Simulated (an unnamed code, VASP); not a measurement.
**PbO2: VASP beside the unnamed code**

```xyz
6
Lattice="5.6858 0.0000 0.0000 0.0000 5.6858 0.0000 0.0000 0.0000 46.1601" Properties=species:S:1:pos:R:3 pbc="T T T"
Pb    0.0000    0.0000    9.5697
Pb    0.0000    0.0000   16.4303
O     0.0000    0.0000   11.4664
O     0.0000    5.6858    7.6734
O     0.0000    5.6858   18.3266
O     0.0000    0.0000   14.5336
```

Alike in both runs: functional PBE; dispersion D3(BJ); k mesh 4 × 4 × 1; occupations gaussian, width 0.1 eV; no spin polarisation.

The unnamed code relaxed the structure, and its values are those at the end. VASP's run is a single point on that final structure, the one shown.

|  | VASP | unnamed code |
| --- | --- | --- |
| version | VASP 6.6.1 | unnamed code |
| potentials or method | VASP PAW PBE potentials, release 64 (Pb_d, O) | scalar-relativistic, plane waves, PAW |
| plane-wave cutoff (eV) | 520 | 420 |
| valence electrons in the cell | 52 | 52 |

```tsv
	VASP	unnamed code	unnamed code less VASP
gap on the k mesh at the Fermi level (eV)	2.28	2.29	+0.011
least direct gap on the mesh (eV)	2.28	2.29	+0.011
rms of the force components (eV/Å)	0.033	0.001	-0.0318
```

Spin-orbit coupling is off throughout.

Run times:

|  | VASP | unnamed code |
| --- | --- | --- |
| wall time | not given | 221 s |
| run on | 1 core | 1 thread |
| processor | virtual AMD Turin | Intel Xeon at 2.5 GHz (Skylake/Cascade Lake) |
| launch command | `mpirun -np 1 vasp_std > vasp.out` | `dft run input.yaml --threads 1 --pin off --max-ram 2560MiB --backend cpu --events-out ev --progress --plain --runs-dir out` |

Each time is that of a single run on a shared host, so it is rough. The unnamed code's time covers its whole relaxation, of 4 steps. The unnamed code was a development build. These times show the scale of the cost.
